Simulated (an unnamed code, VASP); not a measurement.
## GaN in VASP and in the unnamed code

File POSCAR:

```
GaN
1.0
    0.0000000000      2.2535006075      2.2535006075
    2.2535006075      0.0000000000      2.2535006075
    2.2535006075      2.2535006075      0.0000000000
Ga N
1 1
Direct
   -0.0336264488     -0.0336264488     -0.0336264488
    0.7500000000      0.7500000000      0.7500000000
```

File INCAR.step1:

```
SYSTEM = GaN
ALGO = Normal
EDIFF = 1E-4
ENCUT = 520
GGA = PE
ISMEAR = 0
LASPH = .TRUE.
LCHARG = .FALSE.
LREAL = .FALSE.
LWAVE = .TRUE.
NBANDS = 16
NELM = 100
PREC = Accurate
SIGMA = 0.2
```

INCAR.step2

```
SYSTEM = GaN
ALGO = Normal
EDIFF = 1E-6
ENCUT = 520
ISIF = 2
ISMEAR = 0
ISTART = 1
LASPH = .TRUE.
LCHARG = .TRUE.
LELF = .TRUE.
LMIXTAU = .TRUE.
LREAL = .FALSE.
LVHAR = .TRUE.
LWAVE = .FALSE.
METAGGA = R2SCAN
NBANDS = 16
NELM = 100
PREC = Accurate
SIGMA = 0.2
```

KPOINTS

```
k-points
0
G
  10 10 10
  0 0 0
```

Input for the unnamed code:

```yaml
crystal:
  lattice:
    - [0.0, 2.2535006075, 2.2535006075]
    - [2.2535006075, 0.0, 2.2535006075]
    - [2.2535006075, 2.2535006075, 0.0]
  atoms:
    - { symbol: Ga, position: [-0.0336264488, -0.0336264488, -0.0336264488] }
    - { symbol: "N", position: [0.75, 0.75, 0.75] }
basis:
  ecutwfc: 500
kpoints:
  mp_grid: { grid: [10, 10, 10] }
hamiltonian:
  xc: r2scan
scf:
  occupations: { method: gaussian, width: 0.2 }
output:
  forces: true
  stress: true
  eigenvalues: true
```

Change from the starting cell: all Ga atoms moved +0.263 Å, as atom 1 towards its neighbour atom 2 (N) at 1.952 Å.

Alike in both runs: task single point; functional r2SCAN; k mesh 10 × 10 × 10; occupations gaussian, width 0.2 eV; no spin polarisation.

|  | VASP | unnamed code |
| --- | --- | --- |
| version | VASP 6.6.1 | unnamed code |
| potentials or method | VASP PAW PBE potentials, release 64 (Ga_d, N), cutoff 520 eV | scalar-relativistic, plane waves, PAW |
| valence electrons in the cell | 18 | 18 |

```tsv
	VASP	unnamed code	unnamed code less VASP
gap on the k mesh at the Fermi level (eV)	1.88	1.88	0.000
least direct gap on the mesh (eV)	1.88	1.88	0.000
pressure (GPa)	10.7	9.7	-1.01
traceless stress, the component that is largest in VASP (GPa)	17.87	17.56	-0.309
rms of the force components (eV/Å)	3.673	3.644	-0.0289
```

VASP's potentials were made for PBE, not for r2SCAN. Atom by atom the forces differ by 0.029 eV/Å (rms over components).

Time and hardware:

|  | VASP | unnamed code |
| --- | --- | --- |
| wall time | not given | 4.5 s |
| run on | 1 core | 1 thread |
| processor | Intel Xeon 8259CL | Intel Xeon Platinum 8488C (Sapphire Rapids) |
| launch command | `mpirun -np 1 vasp_std > vasp.out` | `dft run input.yaml --threads 1 --pin off --max-ram 2560MiB --backend cpu --events-out ev --progress --plain --runs-dir out` |

Each time is that of a single run on a host shared with other jobs, which can slow it. A run may also have computed things that aren't shown. The unnamed code was a development build. These times show the scale of the cost.
